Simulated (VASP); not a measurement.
# Tl (Fd-3m) in VASP: single point with PBEsol

Aim: the single point of Tl with PBEsol.

Program: VASP 6.6.1. These are calculated values, not measurements. Logs are shortened: lines on timing, memory, paths and dates and some standing lists are left out, and cuts for length are marked.

**1. The cell of the first run**

It takes space group Fd-3m (No. 227, cubic). Conventional cell: a = 6.878 Å, b = 6.878 Å, c = 6.878 Å, α = 90.00°, β = 90.00°, γ = 90.00°. Tl (site symmetry -43m) has 4 Tl at 2.98 Å within 3.9 Å.

This isn't the form of Tl at room conditions, which is hcp.

**2. Single point, PBEsol**

The input, INCAR:

```
PREC = Accurate
ENCUT = 520
EDIFF = 1E-6
ISMEAR = -1
SIGMA = 0.1
LREAL = F
LASPH = T
NELM = 60
ALGO = Normal
ISIF = 2
LWAVE = F
LCHARG = F
GGA = PS
ISYM = 0
NBANDS = 20
```

The input, KPOINTS:

```
Automatic mesh
0
Gamma
  10 10 10
  0.5 0.5 0.5
```

The input, POSCAR:

```
Tl
1.0
    0.0000000000      3.4388846250      3.4388846250
    3.4388846250      0.0000000000      3.4388846250
    3.4388846250      3.4388846250      0.0000000000
Tl
2
Direct
   -0.1250000000     -0.1250000000     -0.1250000000
    0.1250000000      0.1250000000      0.1250000000
```

Potentials or basis: VASP PAW PBE potentials, release 64 (Tl_d).

Launch:

```console
$ cat potpaw_PBE.64/Tl_d/POTCAR > POTCAR
$ mpirun -np 1 vasp_std > vasp.out
```

OUTCAR:

```text
PREC = Accurate
   ENCUT = 520
   EDIFF = 1E-6
   ISMEAR = -1
   LREAL = F
   LASPH = T
   NELM = 60
   ISIF = 2
   GGA = PS
   ISYM = 0

 ion  position               nearest neighbor table
   1  0.875  0.875  0.875-   2 2.98   2 2.98   2 2.98   2 2.98
   2  0.125  0.125  0.125-   1 2.98   1 2.98   1 2.98   1 2.98

IMPORTANT INFORMATION: All symmetrisations will be switched off!
NOSYMM: (Re-)initialisation of all symmetry stuff for point group C_1.

----------------------------------------------------------------------------------------

                                     Primitive cell

  volume of cell :      81.3360

  direct lattice vectors                    reciprocal lattice vectors
     0.000000000  3.438884625  3.438884625    -0.145395980  0.145395980  0.145395980
     3.438884625  0.000000000  3.438884625     0.145395980 -0.145395980  0.145395980
     3.438884625  3.438884625  0.000000000     0.145395980  0.145395980 -0.145395980

  length of vectors
     4.863317276  4.863317276  4.863317276     0.251833224  0.251833224  0.251833224

  position of ions in fractional coordinates (direct lattice)
     0.875000000  0.875000000  0.875000000
     0.125000000  0.125000000  0.125000000

  ion indices of the primitive-cell ions
   primitive index   ion index
                 1           1
                 2           2

----------------------------------------------------------------------------------------

 KPOINTS: Automatic mesh

Automatic generation of k-mesh.
 Grid dimensions read from file:
 generate k-points for:   10   10   10

 Generating k-lattice:

  Cartesian coordinates                     Fractional coordinates (reciprocal lattice)
    -0.014539598  0.014539598  0.014539598     0.100000000  0.000000000  0.000000000
     0.014539598 -0.014539598  0.014539598     0.000000000  0.100000000  0.000000000
     0.014539598  0.014539598 -0.014539598     0.000000000  0.000000000  0.100000000

  Length of vectors
     0.025183322  0.025183322  0.025183322

  Shift w.r.t. Gamma in fractional coordinates (k-lattice)
     0.500000000  0.500000000  0.500000000

 Subroutine IBZKPT returns following result:
 ===========================================

 Found   2000 irreducible k-points:

 Following reciprocal coordinates:
            Coordinates               Weight
  0.050000  0.050000  0.050000      2.000000
  0.050000  0.000000  0.000000      2.000000
  0.000000  0.000000 -0.050000      2.000000
  0.000000  0.050000  0.000000      2.000000
  0.150000  0.050000  0.050000      2.000000
  0.050000  0.150000  0.050000      2.000000
[... 16 lines left out ...]
  0.000000  0.200000 -0.050000      2.000000
  0.200000  0.000000 -0.050000      2.000000
 [... further k-points ...]
   k-points           NKPTS =   2000   k-points in BZ     NKDIM =   2000   number of bands    NBANDS=     20
   number of dos      NEDOS =    301   number of ions     NIONS =      2
   total plane-waves  NPLWV =  46656
   dimension x,y,z NGX =    36 NGY =   36 NGZ =   36
   dimension x,y,z NGXF=    72 NGYF=   72 NGZF=   72
   ions per type =               2
   NGX,Y,Z   is equivalent  to a cutoff of  12.31, 12.31, 12.31 a.u.
   NGXF,Y,Z  is equivalent  to a cutoff of  24.61, 24.61, 24.61 a.u.
 SYSTEM =  unknown system
   PREC   = accura    normal or accurate (medium, high low for compatibility)
   ISTART =      0    job   : 0-new  1-cont  2-samecut
   ICHARG =      2    charge: 1-file 2-atom 10-const
   ISPIN  =      1    spin polarized calculation?
   LNONCOLLINEAR =      F non collinear calculations
   LSORBIT =      F    spin-orbit coupling
   LASPH  =      T    aspherical Exc in radial PAW
   ENCUT  =  520.0 eV  38.22 Ry    6.18 a.u.   9.04  9.04  9.04*2*pi/ulx,y,z
   NELM   =     60;   NELMIN=  2; NELMDL= -5     # of ELM steps
   EDIFF  = 0.1E-05   stopping-criterion for ELM
   LREAL  =      F    real-space projection
   EDIFFG = 0.1E-04   stopping-criterion for IOM
   NSW    =      0    number of steps for IOM
   IBRION =     -1    ionic relax: 0-MD 1-quasi-New 2-CG
   NFREE  =      0    steps in history (QN), initial steepest desc. (CG)
   ISIF   =      2    stress and relaxation
   ISYM   =      0    0-nonsym 1-usesym 2-fastsym
   POTIM  = 0.5000    time-step for ionic-motion
   TEBEG  =    0.0;   TEEND  =   0.0 temperature during run
   PSTRESS=    0.0 pullay stress
   NELECT =      26.0000    total number of electrons
   NUPDOWN=      -1.0000    fix difference up-down
   EMIN   =  10.00;   EMAX   =-10.00  energy-range for DOS
   EFERMI =   0.00;   METHOD = LEGACY
   ISMEAR =    -1;   SIGMA  =   0.10  broadening in eV -4-tet -1-fermi 0-gaus
   EFERMI_NEDOS =   21; number of points for ismear=-14 and -15
   IALGO  =     38    algorithm
   IMIX   =      4    mixing-type and parameters
     AMIX     =   0.40;   BMIX     =  1.00
     AMIX_MAG =   1.60;   BMIX_MAG =  1.00
  volume/ion in A,a.u.               =      40.67       274.44
  Fermi-wavevector in a.u.,A,eV,Ry     =   1.119365  2.115293 17.047797  1.252978
  Thomas-Fermi vector in A             =   2.256003
   LORBIT       =      0    0 simple, 1 ext, 2 COOP (PROOUT), +10 PAW based schemes
   GGA     = PS    functional components
   LHFCALC =     F    Hartree Fock is set to
   AEXX    =    0.0000 exact exchange contribution
   IVDW    =     0    specifies the selected vdW correction
   LEPSILON=     F    determine dielectric tensor
   LRPA    =     F    only Hartree local field effects (RPA)
 non-spin polarized calculation
  energy-cutoff  :      520.00
  volume of cell :       81.34
 maximum number of plane-waves:      2208
   NGX = 19   NGY = 19   NGZ = 19

 number of electron      25.9999994 magnetization

 Free energy of the ion-electron system (eV)
  ---------------------------------------------------
  ext. energy  EPLUGINS =         0.00000000
  ---------------------------------------------------
  free energy    TOTEN  =        -4.40107760 eV

  energy without entropy =       -4.34823282  energy(sigma->0) =       -4.37465521

 E-fermi :   3.1675     XC(G=0):  -8.4463

 val. band max:        3.1502091898   @ k =   0.3500   0.3500   0.4500
 cond. band min:       3.1848089623   @ k =   0.0000   0.1500  -0.2000
 fundamental gap:      0.0345997725
 Fermi energy:         3.1675008937

 k-point     1 :       0.0500    0.0500    0.0500
  band No.  band energies     occupation
      1      -8.6879      2.00000
      2      -8.6879      2.00000
      3      -8.6817      2.00000
      4      -8.5867      2.00000
      5      -8.5867      2.00000
      6      -7.9701      2.00000
[... 12 lines left out ...]
     19       8.4719      0.00000
     20      11.7548      0.00000

 k-point     2 :       0.0500    0.0000    0.0000
  band No.  band energies     occupation
      1      -8.6879      2.00000
      2      -8.6879      2.00000
      3      -8.6817      2.00000
      4      -8.5867      2.00000
      5      -8.5867      2.00000
      6      -7.9701      2.00000
[... 12 lines left out ...]
     19       8.4719      0.00000
     20      11.7591      0.00000

 k-point     3 :       0.0000    0.0000   -0.0500
  band No.  band energies     occupation
      1      -8.6879      2.00000
      2      -8.6879      2.00000
      3      -8.6817      2.00000
      4      -8.5867      2.00000
      5      -8.5867      2.00000
      6      -7.9701      2.00000
[... 12 lines left out ...]
     19       8.4719      0.00000
     20      11.7563      0.00000

 k-point     4 :       0.0000    0.0500    0.0000
  band No.  band energies     occupation
      1      -8.6879      2.00000
      2      -8.6879      2.00000
      3      -8.6817      2.00000
      4      -8.5867      2.00000
      5      -8.5867      2.00000
      6      -7.9701      2.00000
[... 12 lines left out ...]
     19       8.4719      0.00000
     20      11.7549      0.00000

 k-point     5 :       0.1500    0.0500    0.0500
  band No.  band energies     occupation
      1      -8.7149      2.00000
      2      -8.6979      2.00000
      3      -8.6837      2.00000
      4      -8.5644      2.00000
      5      -8.5480      2.00000
      6      -8.0064      2.00000
[... 12 lines left out ...]
     19       9.3964      0.00000
     20      11.1799      0.00000

 k-point     6 :       0.0500    0.1500    0.0500
  band No.  band energies     occupation
      1      -8.7149      2.00000
      2      -8.6979      2.00000
      3      -8.6837      2.00000
      4      -8.5644      2.00000
      5      -8.5480      2.00000
      6      -8.0064      2.00000
[... 12 lines left out ...]
     19       9.3964      0.00000
     20      11.1799      0.00000

 k-point     7 :       0.0500    0.0500    0.1500
  band No.  band energies     occupation
      1      -8.7149      2.00000
      2      -8.6979      2.00000
      3      -8.6837      2.00000
      4      -8.5644      2.00000
      5      -8.5480      2.00000
      6      -8.0064      2.00000
[... 12 lines left out ...]
     19       9.3964      0.00000
     20      11.1799      0.00000
[... 277 lines left out ...]
 k-point    20 :       0.0500    0.0000   -0.2000
  band No.  band energies     occupation
      1      -8.7392      2.00000
      2      -8.7226      2.00000
      3      -8.6766      2.00000
      4      -8.5257      2.00000
      5      -8.5020      2.00000
      6      -8.0503      2.00000
[... 12 lines left out ...]
     19      10.0368      0.00000
     20      11.1069      0.00000

 k-point    21 :       0.2500    0.2000    0.2000
  band No.  band energies     occupation
      1      -8.7392      2.00000
      2      -8.7226      2.00000
      3      -8.6766      2.00000
      4      -8.5257      2.00000
      5      -8.5020      2.00000
      6      -8.0503      2.00000
[... 12 lines left out ...]
     19      10.0368      0.00000
     20      11.1069      0.00000

 k-point    22 :       0.0500   -0.2000    0.0000
  band No.  band energies     occupation
      1      -8.7392      2.00000
      2      -8.7226      2.00000
      3      -8.6766      2.00000
      4      -8.5257      2.00000
      5      -8.5020      2.00000
      6      -8.0503      2.00000
[... 12 lines left out ...]
     19      10.0368      0.00000
     20      11.1069      0.00000

 k-point    23 :       0.0000    0.2000   -0.0500
  band No.  band energies     occupation
      1      -8.7392      2.00000
      2      -8.7226      2.00000
      3      -8.6766      2.00000
      4      -8.5257      2.00000
      5      -8.5020      2.00000
      6      -8.0503      2.00000
[... 12 lines left out ...]
     19      10.0368      0.00000
     20      11.1069      0.00000

 k-point    24 :       0.2000    0.0000   -0.0500
  band No.  band energies     occupation
      1      -8.7392      2.00000
      2      -8.7226      2.00000
      3      -8.6766      2.00000
      4      -8.5257      2.00000
      5      -8.5020      2.00000
      6      -8.0503      2.00000
[... 12 lines left out ...]
     19      10.0368      0.00000
     20      11.1069      0.00000

 [... further k-points ...]

------------------------ aborting loop because EDIFF is reached ----------------------------------------

  FORCE on cell =-STRESS in cart. coord.  units (eV):
  Direction    XX          YY          ZZ          XY          YZ          ZX
  --------------------------------------------------------------------------------------
  -------------------------------------------------------------------------------------
  Total       -0.0207085     -0.0207086     -0.0207082      0.0000090      0.0000087      0.0000087
  in kB       -0.4079215     -0.4079241     -0.4079155      0.0001766      0.0001711      0.0001718
  external PRESSURE =      -0.4079204 kB  Pullay stress =       0.0000000 kB

 VOLUME and BASIS-vectors are now :
 -----------------------------------------------------------------------------
  energy-cutoff  :      520.00
  volume of cell :       81.34
      direct lattice vectors                 reciprocal lattice vectors
     0.000000000  3.438884625  3.438884625    -0.145395980  0.145395980  0.145395980
     3.438884625  0.000000000  3.438884625     0.145395980 -0.145395980  0.145395980
     3.438884625  3.438884625  0.000000000     0.145395980  0.145395980 -0.145395980

 POSITION                                       TOTAL-FORCE (eV/Angst)
 -----------------------------------------------------------------------------------
      6.01805      6.01805      6.01805        -0.000001     -0.000001     -0.000001
      0.85972      0.85972      0.85972         0.000001      0.000001      0.000001
 -----------------------------------------------------------------------------------
    total drift:                               -0.000000     -0.000000      0.000000

  FREE ENERGIE OF THE ION-ELECTRON SYSTEM (eV)
  ---------------------------------------------------
  free  energy   TOTEN  =        -4.4010776006 eV

  energy  without entropy=       -4.3482328166  energy(sigma->0) =       -4.37465521
```

Wall time 43 min (1 thread of Intel Xeon 8259CL, shared host); peak memory 2.3 GiB.

Results:

| Item | Value |
| --- | --- |
| Free energy | -4.4011 eV |
| Pressure | 0.0 GPa |
| Band gap on the k mesh | zero (bands 13 and 14 overlap by 3.11 eV) |

Caveat: the PAW data sets were made with another functional, which shifts forces and pressure a little; spin-orbit coupling is left out, which moves the levels of the heavy elements.

The gap in the log of VASP goes by the Fermi energy; the results here count the filled bands.